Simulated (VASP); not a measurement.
# CaMn2Bi2 (P-3m1) in VASP: a series of runs, part 2 of 2

VASP 6.6.1. The steps go on from the part before.

## Step 5: Single point, PBE (22.71 Å³/atom)

This run uses another cell than the first one, of 22.71 Å³/atom.

File INCAR:

```
SYSTEM = CaMn2Bi2
ALGO     = Normal         ! electronic algorithm
EDIFF    = 1E-6           ! SCF threshold, eV
ENCUT    = 500            ! plane-wave cutoff, eV
GGA      = PE             ! functional
GGA_COMPAT= .False.      
ISIF     = 2              ! what is computed and relaxed
ISMEAR   = 0              ! smearing method
LASPH    = .True.         ! aspherical terms in the spheres
LCHARG   = .False.        ! write CHGCAR
LREAL    = .False.        ! projectors in reciprocal space
LWAVE    = .False.        ! write WAVECAR
NBANDS   = 41             ! bands
NELM     = 120            ! most SCF steps
PREC     = Accurate       ! precision mode
SIGMA    = 0.05           ! smearing width, eV
```

File KPOINTS:

```
k-points
0
Gamma
  12 12 6
  0 0 0
```

File POSCAR:

```
CaMn2Bi2
1.0
    3.8299087914      0.0000000000      0.0000000000
   -1.9149543957      3.3167983076      0.0000000000
    0.0000000000      0.0000000000      8.9381829794
Ca Mn Bi
1 2 2
Direct
    0.0000000000      0.0000000000      0.0000000000
    0.6666666667      0.3333333333      0.5564272645
    0.3333333333      0.6666666667      0.4435727355
    0.6666666667      0.3333333333      0.2624932126
    0.3333333333      0.6666666667      0.7375067874
```

Potentials or basis: VASP PAW PBE potentials, release 64 (Ca_sv, Mn_pv, Bi_d).

The run is started by

```sh
cat potpaw_PBE.64/Ca_sv/POTCAR potpaw_PBE.64/Mn_pv/POTCAR potpaw_PBE.64/Bi_d/POTCAR > POTCAR
mpirun -np 1 vasp_std > vasp.out
```

OUTCAR:

```text
SYSTEM = CaMn2Bi2
   EDIFF = 1E-6
   ENCUT = 500
   GGA = PE
   ISIF = 2
   ISMEAR = 0
   LASPH = .True.
   LREAL = .False.
   NELM = 120
   PREC = Accurate

 ion  position               nearest neighbor table
   1  0.000  0.000  0.000-   4 3.22   5 3.22   4 3.22   5 3.22   4 3.22   5 3.22
   2  0.667  0.333  0.556-   3 2.43   3 2.43   3 2.43   4 2.63   5 2.74   5 2.74   5 2.74
   3  0.333  0.667  0.444-   2 2.43   2 2.43   2 2.43   5 2.63   4 2.74   4 2.74   4 2.74
   4  0.667  0.333  0.262-   2 2.63   3 2.74   3 2.74   3 2.74   1 3.22   1 3.22   1 3.22
   5  0.333  0.667  0.738-   3 2.63   2 2.74   2 2.74   2 2.74   1 3.22   1 3.22   1 3.22

  LATTYP: Found a hexagonal cell.
 ALAT       =     3.8299087914
 C/A-ratio  =     2.3337848148

  Lattice vectors:

 A1 = (   3.8299087914,   0.0000000000,   0.0000000000)
 A2 = (  -1.9149543957,   3.3167983076,   0.0000000000)
 A3 = (   0.0000000000,   0.0000000000,   8.9381829794)

Analysis of symmetry for initial positions (statically):
=====================================================================
 Subroutine PRICEL returns:
 Original cell was already a primitive cell.

 Routine SETGRP: Setting up the symmetry group for a
 hexagonal supercell.

 Subroutine GETGRP returns: Found 12 space group operations
 (whereof 12 operations were pure point group operations)
 out of a pool of 24 trial point group operations.

The static configuration has the point symmetry D_3d.

Analysis of symmetry for dynamics (positions and initial velocities):
=====================================================================
 Subroutine PRICEL returns:
 Original cell was already a primitive cell.

 Routine SETGRP: Setting up the symmetry group for a
 hexagonal supercell.

[... 125 lines left out ...]
   ISMEAR =     0;   SIGMA  =   0.05  broadening in eV -4-tet -1-fermi 0-gaus
   EFERMI_NEDOS =   21; number of points for ismear=-14 and -15
   IALGO  =     38    algorithm
   IMIX   =      4    mixing-type and parameters
     AMIX     =   0.40;   BMIX     =  1.00
     AMIX_MAG =   1.60;   BMIX_MAG =  1.00
  volume/ion in A,a.u.               =      22.71       153.24
  Fermi-wavevector in a.u.,A,eV,Ry     =   1.366272  2.581880 25.397992  1.866700
  Thomas-Fermi vector in A             =   2.492427
   LORBIT       =      0    0 simple, 1 ext, 2 COOP (PROOUT), +10 PAW based schemes
   GGA     = PE    functional components
   LHFCALC =     F    Hartree Fock is set to
   AEXX    =    0.0000 exact exchange contribution
   IVDW    =     0    specifies the selected vdW correction
   LEPSILON=     F    determine dielectric tensor
   LRPA    =     F    only Hartree local field effects (RPA)
 non-spin polarized calculation
 Gauss-broadening in eV      SIGMA  =   0.05
  energy-cutoff  :      500.00
  volume of cell :      113.54
 maximum number of plane-waves:      2904
   NGX = 13   NGY = 13   NGZ = 33

 number of electron      65.9999973 magnetization

 Free energy of the ion-electron system (eV)
  ---------------------------------------------------
  ext. energy  EPLUGINS =         0.00000000
  ---------------------------------------------------
  free energy    TOTEN  =       -26.19768630 eV

  energy without entropy =      -26.18649765  energy(sigma->0) =      -26.19209197

 E-fermi :   7.2473     XC(G=0): -10.5906

 val. band max:        7.2472511510   @ k =   0.0000   0.0000   0.3333
 cond. band min:       7.2476327786   @ k =   0.3333   0.1667   0.3333
 fundamental gap:      0.0003816276
 Fermi energy:         7.2473421804

 k-point     1 :       0.0000    0.0000    0.0000
  band No.  band energies     occupation
      1     -40.6873      2.00000
      2     -40.6873      2.00000
      3     -40.5997      2.00000
      4     -40.5456      2.00000
      5     -40.4359      2.00000
      6     -40.4359      2.00000
[... 1045 lines left out ...]
     40       9.7291      0.00000
     41      10.5590      0.00000

 [... further k-points ...]

------------------------ aborting loop because EDIFF is reached ----------------------------------------

  FORCE on cell =-STRESS in cart. coord.  units (eV):
  Direction    XX          YY          ZZ          XY          YZ          ZX
  --------------------------------------------------------------------------------------
  -------------------------------------------------------------------------------------
  Total        0.9246895      0.9246895      0.9454480     -0.0000000      0.0000000      0.0000000
  in kB       13.0481757     13.0481757     13.3410951     -0.0000000      0.0000000      0.0000000
  external PRESSURE =      13.1458155 kB  Pullay stress =       0.0000000 kB

 VOLUME and BASIS-vectors are now :
 -----------------------------------------------------------------------------
  energy-cutoff  :      500.00
  volume of cell :      113.54
      direct lattice vectors                 reciprocal lattice vectors
     3.829908791  0.000000000  0.000000000     0.261102824  0.150747786  0.000000000
    -1.914954396  3.316798308  0.000000000     0.000000000  0.301495571  0.000000000
     0.000000000  0.000000000  8.938182979     0.000000000  0.000000000  0.111879562

 POSITION                                       TOTAL-FORCE (eV/Angst)
 -----------------------------------------------------------------------------------
      0.00000      0.00000      0.00000         0.000000      0.000000     -0.000000
      1.91495      1.10560      4.97345        -0.000000      0.000000      0.017872
     -0.00000      2.21120      3.96473         0.000000     -0.000000     -0.017872
      1.91495      1.10560      2.34621        -0.000000      0.000000      0.011557
     -0.00000      2.21120      6.59197         0.000000      0.000000     -0.011557
 -----------------------------------------------------------------------------------
    total drift:                                0.000000     -0.000000      0.000000

  FREE ENERGIE OF THE ION-ELECTRON SYSTEM (eV)
  ---------------------------------------------------
  free  energy   TOTEN  =       -26.1976862991 eV

  energy  without entropy=      -26.1864976473  energy(sigma->0) =      -26.19209197
```

OSZICAR:

```text
N       E                     dE             d eps       ncg     rms          rms(c)
DAV:   1     0.815622445060E+03    0.81562E+03   -0.35546E+04  8242   0.196E+03
DAV:   2     0.468773571174E+02   -0.76875E+03   -0.75043E+03  8216   0.571E+02
DAV:   3    -0.244367871144E+02   -0.71314E+02   -0.68555E+02  9448   0.187E+02
DAV:   4    -0.285285736030E+02   -0.40918E+01   -0.40090E+01 12106   0.426E+01
DAV:   5    -0.287915915929E+02   -0.26302E+00   -0.26247E+00 13112   0.832E+00    0.165E+01
DAV:   6    -0.390861618733E+02   -0.10295E+02   -0.64574E+01  9327   0.502E+01    0.392E+01
DAV:   7    -0.260846814551E+02    0.13001E+02   -0.66212E+01  9321   0.386E+01    0.364E+00
DAV:   8    -0.262557256371E+02   -0.17104E+00   -0.28460E+00  9885   0.722E+00    0.259E+00
DAV:   9    -0.261982959755E+02    0.57430E-01   -0.49786E-01 11799   0.589E+00    0.864E-01
DAV:  10    -0.261979846080E+02    0.31137E-03   -0.47518E-02 10994   0.128E+00    0.354E-01
DAV:  11    -0.261976266497E+02    0.35796E-03   -0.40742E-03 13157   0.555E-01    0.156E-01
DAV:  12    -0.261976747668E+02   -0.48117E-04   -0.52330E-04 12372   0.176E-01    0.525E-02
DAV:  13    -0.261976859501E+02   -0.11183E-04   -0.47573E-05  9438   0.480E-02    0.160E-02
DAV:  14    -0.261976862991E+02   -0.34898E-06   -0.50841E-06  8958   0.172E-02
   1 F= -.26197686E+02 E0= -.26192092E+02  d E =-.111887E-01
```

stdout:

```text
POSCAR found type information on POSCAR CaMnBi
 POSCAR found :  3 types and       5 ions
 scaLAPACK will be used
 LDA part: xc-table for (Slater+PW92), standard interpolation
 POSCAR, INCAR and KPOINTS ok, starting setup
 FFT: planning ... GRIDC
 FFT: planning ... GRID_SOFT
 FFT: planning ... GRID
 WAVECAR not read
 entering main loop
```

It took 17 min on 1 thread of Oxide Virtual Turin-like, shared host; peak memory 0.48 GiB.

Results:

```yaml
Free_energy: -26.1977 eV
Pressure: 1.3 GPa
Largest_force: 0.018 eV/Å
Band_gap_on_the_k_mesh: zero (bands 33 and 34 overlap by 0.43 eV)
```

Forces on the atoms (eV/Å):
```
Ca   0.000  0.000  0.000
Mn   0.000  0.000  0.018
Mn   0.000  0.000 -0.018
Bi   0.000  0.000  0.012
Bi   0.000  0.000 -0.012
```

Caveat: spin-orbit coupling is left out, which moves the levels of the heavy elements; the run has no spin polarisation.

## Step 6: Single point, PBE (23.64 Å³/atom)

This run uses another cell than the first one, of 23.64 Å³/atom.

File INCAR:

```
PREC     = Accurate       # precision mode
ENCUT    = 500            # plane-wave cutoff, eV
EDIFF    = 1E-6           # SCF threshold, eV
ISMEAR   = 0              # smearing method
SIGMA    = 0.05           # smearing width, eV
LREAL    = False          # projectors in reciprocal space
LASPH    = True           # aspherical terms in the spheres
NELM     = 120            # most SCF steps
ALGO     = Normal         # electronic algorithm
ISIF     = 2              # what is computed and relaxed
LWAVE    = False          # write WAVECAR
LCHARG   = False          # write CHGCAR
GGA      = PE             # functional
NBANDS   = 41             # bands
GGA_COMPAT= False
```

File KPOINTS:

```
Automatic mesh
0
Gamma
  12 12 6
```

File POSCAR:

```
CaMn2Bi2
1.0
    3.8812387589      0.0000000000      0.0000000000
   -1.9406193794      3.3612513633      0.0000000000
    0.0000000000      0.0000000000      9.0585665804
Ca Mn Bi
1 2 2
Direct
    0.0000000000      0.0000000000      0.0000000000
    0.6666666667      0.3333333333      0.5557902670
    0.3333333333      0.6666666667      0.4442097330
    0.6666666667      0.3333333333      0.2653182804
    0.3333333333      0.6666666667      0.7346817196
```

Potentials or basis: VASP PAW PBE potentials, release 64 (Ca_sv, Mn_pv, Bi_d).

The run is started by

```sh
cat potpaw_PBE.64/Ca_sv/POTCAR potpaw_PBE.64/Mn_pv/POTCAR potpaw_PBE.64/Bi_d/POTCAR > POTCAR
mpirun -np 1 vasp_std > vasp.out
```

OUTCAR:

```text
PREC = Accurate
   ENCUT = 500
   EDIFF = 1E-6
   ISMEAR = 0
   LREAL = False
   LASPH = True
   NELM = 120
   ISIF = 2
   GGA = PE

 ion  position               nearest neighbor table
   1  0.000  0.000  0.000-   4 3.29   5 3.29   5 3.29   4 3.29   4 3.29   5 3.29
   2  0.667  0.333  0.556-   3 2.46   3 2.46   3 2.46   4 2.63   5 2.77   5 2.77   5 2.77
   3  0.333  0.667  0.444-   2 2.46   2 2.46   2 2.46   5 2.63   4 2.77   4 2.77   4 2.77
   4  0.667  0.333  0.265-   2 2.63   3 2.77   3 2.77   3 2.77   1 3.29   1 3.29   1 3.29
   5  0.333  0.667  0.735-   3 2.63   2 2.77   2 2.77   2 2.77   1 3.29   1 3.29   1 3.29

  LATTYP: Found a hexagonal cell.
[... 1259 lines left out ...]
  -------------------------------------------------------------------------------------
  Total       -0.8913997     -0.8913997     -0.8799710     -0.0000000     -0.0000000      0.0000000
  in kB      -12.0851553    -12.0851552    -11.9302101     -0.0000000     -0.0000000      0.0000000
  external PRESSURE =     -12.0335069 kB  Pullay stress =       0.0000000 kB

 VOLUME and BASIS-vectors are now :
 -----------------------------------------------------------------------------
  energy-cutoff  :      500.00
  volume of cell :      118.18
      direct lattice vectors                 reciprocal lattice vectors
     3.881238759  0.000000000  0.000000000     0.257649700  0.148754123  0.000000000
    -1.940619379  3.361251363  0.000000000     0.000000000  0.297508247  0.000000000
     0.000000000  0.000000000  9.058566580     0.000000000  0.000000000  0.110392742

 POSITION                                       TOTAL-FORCE (eV/Angst)
 -----------------------------------------------------------------------------------
      0.00000      0.00000      0.00000        -0.000000      0.000000      0.000000
      1.94062      1.12042      5.03466         0.000000     -0.000000      0.012122
     -0.00000      2.24083      4.02390         0.000000      0.000000     -0.012122
      1.94062      1.12042      2.40340         0.000000     -0.000000      0.009071
     -0.00000      2.24083      6.65516        -0.000000      0.000000     -0.009071
 -----------------------------------------------------------------------------------
    total drift:                                0.000000     -0.000000     -0.000000

  FREE ENERGIE OF THE ION-ELECTRON SYSTEM (eV)
  ---------------------------------------------------
  free  energy   TOTEN  =       -26.2008449581 eV

  energy  without entropy=      -26.1897222420  energy(sigma->0) =      -26.19528360
```

OSZICAR:

```text
N       E                     dE             d eps       ncg     rms          rms(c)
DAV:   1     0.807977435476E+03    0.80798E+03   -0.35384E+04  8216   0.193E+03
DAV:   2     0.457620272123E+02   -0.76222E+03   -0.74480E+03  8224   0.565E+02
DAV:   3    -0.244354021666E+02   -0.70197E+02   -0.67304E+02  9343   0.186E+02
DAV:   4    -0.285454216002E+02   -0.41100E+01   -0.40233E+01 12071   0.426E+01
DAV:   5    -0.288163006028E+02   -0.27088E+00   -0.27032E+00 13360   0.843E+00    0.162E+01
DAV:   6    -0.388847852156E+02   -0.10068E+02   -0.62810E+01  9868   0.486E+01    0.393E+01
DAV:   7    -0.260851224472E+02    0.12800E+02   -0.64948E+01  9332   0.378E+01    0.366E+00
DAV:   8    -0.262618437609E+02   -0.17672E+00   -0.28688E+00  9880   0.742E+00    0.262E+00
DAV:   9    -0.262002226734E+02    0.61621E-01   -0.46197E-01 12043   0.566E+00    0.814E-01
DAV:  10    -0.262013123136E+02   -0.10896E-02   -0.48543E-02 12569   0.124E+00    0.327E-01
DAV:  11    -0.262007781089E+02    0.53420E-03   -0.41747E-03 11731   0.532E-01    0.150E-01
DAV:  12    -0.262008388376E+02   -0.60729E-04   -0.55716E-04 10785   0.150E-01    0.502E-02
DAV:  13    -0.262008440580E+02   -0.52204E-05   -0.48806E-05 10819   0.499E-02    0.198E-02
DAV:  14    -0.262008449581E+02   -0.90012E-06   -0.79397E-06  9994   0.173E-02
   1 F= -.26200845E+02 E0= -.26195284E+02  d E =-.111227E-01
```

stdout:

```text
POSCAR found type information on POSCAR CaMnBi
 POSCAR found :  3 types and       5 ions
 scaLAPACK will be used
 LDA part: xc-table for (Slater+PW92), standard interpolation
 POSCAR, INCAR and KPOINTS ok, starting setup
 FFT: planning ... GRIDC
 FFT: planning ... GRID_SOFT
 FFT: planning ... GRID
 WAVECAR not read
 entering main loop
```

Run time: 14 min. Hardware: 1 thread of Oxide Virtual Turin-like, shared host; peak memory 0.49 GiB.

What came out:

```yaml
Free_energy: -26.2008 eV
Pressure: -1.2 GPa
Largest_force: 0.012 eV/Å
Band_gap_on_the_k_mesh: zero (bands 33 and 34 overlap by 0.41 eV)
```

Forces in eV/Å, atoms in the order of the input:
```
Ca   0.000  0.000  0.000
Mn   0.000  0.000  0.012
Mn   0.000  0.000 -0.012
Bi   0.000  0.000  0.009
Bi   0.000  0.000 -0.009
```

Caveat: spin-orbit coupling is left out, which moves the levels of the heavy elements; the run has no spin polarisation. Spin polarisation is off, so any magnetic state and its effect on volume and gap are missing.

## Step 7: The runs side by side

```tsv
task	cell	gap on the mesh (eV)	pressure (GPa)	largest force (eV/Å)
relaxation of shape and atoms at fixed volume	relaxed from a = 3.804, b = 3.804, c = 8.877 Å, angles 90.0, 90.0, 120.0°, 5 atoms, atomic positions A	none	2.8	-
single point	a = 3.906, b = 3.906, c = 9.121 Å, angles 90.0, 90.0, 120.0°, 5 atoms, atomic positions B	none	-2.2	0.01
single point	a = 3.803, b = 3.803, c = 8.880 Å, angles 90.0, 90.0, 120.0°, 5 atoms, atomic positions C	none	2.8	0.02
single point	a = 3.830, b = 3.830, c = 8.938 Å, angles 90.0, 90.0, 120.0°, 5 atoms, atomic positions A	none	1.3	0.02
single point	a = 3.881, b = 3.881, c = 9.059 Å, angles 90.0, 90.0, 120.0°, 5 atoms, atomic positions D	none	-1.2	0.01
```

Alike in all rows: level PBE; potentials or basis VASP PAW PBE potentials, release 64 (Ca_sv, Mn_pv, Bi_d); no spin polarisation; k mesh 12 × 12 × 6; cutoff (eV) 500; smearing gaussian 0.05 eV.

Caveats: spin-orbit coupling is left out, which moves the levels of the heavy elements; the run has no spin polarisation.

Absolute energies hang on the potentials; compare differences alone.
